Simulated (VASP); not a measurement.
# WS2 in VASP: a series of runs, part 2 of 2

VASP 6.6.1.

**4. Single point, PBE+D3(BJ)**

The input, INCAR:

```
ALGO = Normal
DIPOL = 0.5 0.5 0.422
EDIFF = 1E-6
ENCUT = 520
GGA = PE
IDIPOL = 3
ISIF = 2
ISMEAR = 0
IVDW = 12
LASPH = True
LCHARG = True
LDIPOL = True
LELF = True
LREAL = Auto
LVACPOTAV = True
LVHAR = True
LWAVE = False
NBANDS = 136
NCORE = 4
NELM = 60
PREC = Accurate
SIGMA = 0.05
```

The input, KPOINTS:

```
k-points
0
Gamma
  2 2 1
```

The input, POSCAR:

```
WS2
1.0
    9.4716094029      0.0000000000      0.0000000000
   -4.7358047015      8.2026543577      0.0000000000
    0.0000000000      0.0000000000     22.7117666289
S W
18 9
Direct
    0.4444444444      0.2222222222      0.3522403224
    0.4444444444      0.5555555556      0.3522403224
    0.4444444444      0.8888888889      0.3522403224
    0.7777777778      0.2222222222      0.3522403224
    0.7777777778      0.5555555556      0.3522403224
    0.7777777778      0.8888888889      0.3522403224
    0.1111111111      0.2222222222      0.3522403224
    0.1111111111      0.5555555556      0.3522403224
    0.1111111111      0.8888888889      0.3522403224
    0.4445868820      0.2222813107      0.4911217229
    0.4442665753      0.5555195200      0.4911002372
    0.4443891866      0.8887769746      0.4911015730
    0.7776937095      0.2222757783      0.4911239026
    0.7778009267      0.5556025001      0.4911626442
    0.7774040672      0.8885564704      0.4910377045
    0.1113609453      0.2227840997      0.4910727037
    0.1112509508      0.5555230264      0.4910988312
    0.1111769397      0.8885668118      0.4910479050
    0.2220521775      0.1110806683      0.4218417645
    0.2222273974      0.4444595996      0.4215210684
    0.2222162983      0.7777264847      0.4215688808
    0.5555475303      0.1110953801      0.4216771645
    0.5555459713      0.4444727524      0.4216947336
    0.5555104948      0.7777249737      0.4215681852
    0.8890146303      0.1110746903      0.4218368715
    0.8889236950      0.4444712391      0.4216946684
    0.8889482089      0.7778809737      0.4217516267
```

Potentials or basis: VASP PAW PBE potentials, release 64 (S, W_sv).

The run is started by

```console
> cat potpaw_PBE.64/S/POTCAR potpaw_PBE.64/W_sv/POTCAR > POTCAR
> mpirun -np 4 vasp_std > vasp.out
```

OUTCAR:

```text
EDIFF = 1E-6
   ENCUT = 520
   GGA = PE
   ISIF = 2
   ISMEAR = 0
   IVDW = 12
   LASPH = True
   LREAL = Auto
   NELM = 60
   PREC = Accurate
 IVDW          = 12

 ion  position               nearest neighbor table
   1  0.444  0.222  0.352-  22 2.41  23 2.41  19 2.41
   2  0.444  0.556  0.352-  20 2.41  24 2.41  23 2.41
   3  0.444  0.889  0.352-  21 2.41  24 2.41  22 2.41
   4  0.778  0.222  0.352-  22 2.41  26 2.41  25 2.41
   5  0.778  0.556  0.352-  26 2.41  23 2.41  27 2.41
   6  0.778  0.889  0.352-  24 2.41  27 2.41  25 2.41
[... 10 lines left out ...]
  17  0.111  0.556  0.491-  26 2.41  20 2.41  21 2.41
[... 5 lines left out ...]
  21  0.222  0.778  0.422-   8 2.41   3 2.41  18 2.41   9 2.41  12 2.41  17 2.41  20 3.16  26 3.16
[... 779 lines left out ...]
  external pressure =        0.32 kB  Pullay stress =        0.00 kB

 VOLUME and BASIS-vectors are now :
 -----------------------------------------------------------------------------
  energy-cutoff  :      520.00
  volume of cell :     1764.53
      direct lattice vectors                 reciprocal lattice vectors
     9.471609403  0.000000000  0.000000000     0.105578678  0.060955878  0.000000000
    -4.735804702  8.202654358  0.000000000     0.000000000  0.121911756  0.000000000
     0.000000000  0.000000000 22.711766629     0.000000000  0.000000000  0.044030040

 POSITION                                       TOTAL-FORCE (eV/Angst)
 -----------------------------------------------------------------------------------
      3.15720      1.82281      8.00000        -0.018472     -0.007265      0.024631
      1.57860      4.55703      8.00000         0.017083     -0.006927     -0.037028
     -0.00000      7.29125      8.00000        -0.000034      0.012960     -0.029955
      6.31441      1.82281      8.00000         0.017516     -0.007005      0.023759
      4.73580      4.55703      8.00000         0.000005      0.007826      0.014374
      3.15720      7.29125      8.00000         0.017424      0.017727      0.007336
[... 19 lines left out ...]
      6.31461      3.64584      9.57743        -0.007660     -0.001100     -0.005003
      4.73588      6.38069      9.57872        -0.000073     -0.039745     -0.058930
 -----------------------------------------------------------------------------------
    total drift:                                0.000041     -0.000490      0.004596

  FREE ENERGIE OF THE ION-ELECTRON SYSTEM (eV)
  ---------------------------------------------------
  free  energy   TOTEN  =      -221.3506736779 eV

  energy  without entropy=     -221.3506736779  energy(sigma->0) =     -221.35067368

 vacuum level on the upper side and lower side of the slab         3.393         3.392
```

Run time: 16 min. Hardware: 4 MPI ranks of Oxide Virtual Turin-like, shared host; peak memory 0.59 GiB.

What came out:

```
Free energy                : -221.3507 eV
Largest force              : 0.106 eV/Å
Band gap on the k mesh     : 1.93 eV
Dispersion energy per atom : -0.311 eV
```

Forces on the atoms (eV/Å):
```
S   -0.018 -0.007  0.025
S    0.017 -0.007 -0.037
S    0.000  0.013 -0.030
S    0.018 -0.007  0.024
S    0.000  0.008  0.014
S    0.017  0.018  0.007
S    0.000 -0.030  0.007
S   -0.017 -0.007 -0.037
S   -0.017  0.019  0.008
S   -0.008 -0.003  0.014
S    0.006  0.006 -0.016
S    0.000  0.001 -0.016
S    0.007 -0.003  0.013
S    0.000 -0.006 -0.005
S    0.015  0.021  0.049
S    0.003 -0.035  0.049
S   -0.006  0.006 -0.016
S   -0.017  0.020  0.047
W    0.045  0.013 -0.095
W    0.000  0.013  0.065
W    0.011 -0.001  0.049
W    0.000 -0.001 -0.004
W    0.008 -0.001 -0.005
W   -0.012 -0.002  0.049
W   -0.044  0.014 -0.094
W   -0.008 -0.001 -0.005
W    0.000 -0.040 -0.059
```

Levels at points of the mesh, in eV from the valence-band top:
| k point | band 113 | band 114 | band 115 | band 116 | band 117 | band 118 | band 119 | band 120 | band 121 | band 122 |
| --- | --- | --- | --- | --- | --- | --- | --- | --- | --- | --- |
| (0.00, 0.00, 0.00) | -1.25 | -1.25 | -0.15 | 0.00 | 0.00 | 1.93 | 1.93 | 2.57 | 2.57 | 2.57 |
| (0.50, 0.00, 0.00) | -0.61 | -0.61 | -0.61 | -0.44 | -0.44 | 1.99 | 1.99 | 2.33 | 2.34 | 2.58 |
| (0.00, 0.50, 0.00) | -0.61 | -0.61 | -0.61 | -0.44 | -0.44 | 1.99 | 1.99 | 2.33 | 2.34 | 2.58 |
| (0.50, 0.50, 0.00) | -0.61 | -0.61 | -0.61 | -0.44 | -0.44 | 1.99 | 1.99 | 2.33 | 2.34 | 2.58 |

Caveat: spin-orbit coupling is left out, which moves the levels of the heavy elements.

**5. Single point, PBE+D3(BJ)**

The input, INCAR:

```
ALGO = Normal
DIPOL = 0.5 0.5 0.386
EDIFF = 1E-7
ENCUT = 520
GGA = PE
IDIPOL = 3
ISIF = 2
ISMEAR = 0
IVDW = 12
LASPH = T
LCHARG = T
LDIPOL = T
LELF = T
LREAL = Auto
LVACPOTAV = T
LVHAR = T
LWAVE = F
NBANDS = 136
NCORE = 4
NELM = 80
PREC = Accurate
SIGMA = 0.05
```

KPOINTS is that of step 4.

The input, POSCAR:

```
WS2
1.0
    9.4716094029      0.0000000000      0.0000000000
   -4.7358047015      8.2026543577      0.0000000000
    0.0000000000      0.0000000000     24.7920666289
S W
18 9
Direct
    0.4444444444      0.2222222222      0.3226838698
    0.4444444444      0.5555555556      0.3226838698
    0.4444444444      0.8888888889      0.3226838698
    0.7777777778      0.2222222222      0.3226838698
    0.7777777778      0.5555555556      0.3226838698
    0.7777777778      0.8888888889      0.3226838698
    0.1111111111      0.2222222222      0.3226838698
    0.1111111111      0.5555555556      0.3226838698
    0.1111111111      0.8888888889      0.3226838698
    0.4443829645      0.2221224674      0.4497475693
    0.4443971527      0.5558197795      0.4497920312
    0.4444293411      0.8888368559      0.4499261518
    0.7778272537      0.2222428963      0.4499256178
    0.7780294815      0.5556852506      0.4498472308
    0.7777332630      0.8888356150      0.4499318740
    0.1108635414      0.2219924029      0.4498247949
    0.1111617994      0.5554793950      0.4499379344
    0.1111444281      0.8889644471      0.4499661042
    0.2220547521      0.1109696034      0.3862759533
    0.2222544531      0.4444563933      0.3862482197
    0.2221882121      0.7778076221      0.3863093502
    0.5556090133      0.1110197564      0.3862871546
    0.5555850548      0.4446510815      0.3863909742
    0.5555099358      0.7777791096      0.3862585570
    0.8888167462      0.1110819641      0.3862739224
    0.8889189612      0.4444316757      0.3862784834
    0.8889909495      0.7778322784      0.3862977594
```

The run is started by

```console
> cat potpaw_PBE.64/S/POTCAR potpaw_PBE.64/W_sv/POTCAR > POTCAR
> mpirun -np 4 vasp_std > vasp.out
```

Wall time 23 min (4 MPI ranks of Oxide Virtual Turin-like, shared host); peak memory 0.61 GiB.

It converged, with:

| Quantity | Value |
| --- | --- |
| Free energy | -221.3475 eV |
| Largest force | 0.094 eV/Å |
| Band gap on the k mesh | 1.93 eV |
| Dispersion energy per atom | -0.310 eV |
| Ionisation potential of the upper face | 5.65 eV |

Forces on the atoms (eV/Å):
```
S    0.000  0.013  0.014
S    0.006  0.001 -0.014
S   -0.009 -0.005 -0.011
S   -0.001  0.001 -0.012
S   -0.007  0.001  0.006
S    0.006 -0.003 -0.007
S   -0.004 -0.008 -0.015
S    0.001  0.007 -0.008
S    0.000 -0.005 -0.009
S   -0.002  0.006  0.061
S    0.006 -0.019  0.056
S    0.000  0.004 -0.007
S   -0.005 -0.002 -0.003
S   -0.012 -0.008  0.038
S    0.001  0.005 -0.012
S    0.013  0.021  0.026
S   -0.006  0.003 -0.018
S   -0.003 -0.005 -0.009
W    0.013  0.011 -0.013
W   -0.018 -0.009  0.014
W    0.008 -0.007  0.005
W   -0.008  0.012 -0.007
W    0.021 -0.027 -0.087
W    0.006  0.018  0.005
W   -0.003 -0.006  0.005
W    0.004 -0.002  0.007
W   -0.008  0.004 -0.004
```

Levels at points of the mesh, in eV from the valence-band top:
```csv
k point,band 113,band 114,band 115,band 116,band 117,band 118,band 119,band 120,band 121,band 122
"(0.00, 0.00, 0.00)",-1.25,-1.25,-0.15,0.00,0.00,1.93,1.93,2.57,2.57,2.58
"(0.50, 0.00, 0.00)",-0.61,-0.61,-0.61,-0.44,-0.44,1.99,1.99,2.34,2.34,2.58
"(0.00, 0.50, 0.00)",-0.61,-0.61,-0.61,-0.44,-0.44,1.99,1.99,2.33,2.34,2.58
"(0.50, 0.50, 0.00)",-0.61,-0.61,-0.61,-0.44,-0.44,1.99,1.99,2.34,2.34,2.58
```

Caveat: spin-orbit coupling is left out, which moves the levels of the heavy elements.

**6. The runs side by side**

```tsv
task	cell	k mesh	atoms held fixed (from 0)	gap on the mesh (eV)	largest force (eV/Å)
relaxation of the atoms	atoms relaxed from a = 6.314, b = 6.314, c = 19.145 Å, angles 90.0, 90.0, 120.0°, 12 atoms, atomic positions A	3 × 3 × 1	[0, 1, 2, 3]	1.93	-
single point	a = 9.472, b = 9.472, c = 23.847 Å, angles 90.0, 90.0, 120.0°, 27 atoms, atomic positions B	2 × 2 × 1	-	1.93	0.06
single point	a = 9.472, b = 9.472, c = 22.712 Å, angles 90.0, 90.0, 120.0°, 27 atoms, atomic positions C	2 × 2 × 1	-	1.93	0.11
single point	a = 9.472, b = 9.472, c = 24.792 Å, angles 90.0, 90.0, 120.0°, 27 atoms, atomic positions D	2 × 2 × 1	-	1.93	0.09
```

Alike in all rows: level PBE+D3(BJ); potentials or basis VASP PAW PBE potentials, release 64 (S, W_sv); no spin polarisation; cutoff (eV) 520; smearing gaussian 0.05 eV.

Caveats: spin-orbit coupling is left out, which moves the levels of the heavy elements.

Absolute energies hang on the potentials; compare differences alone.
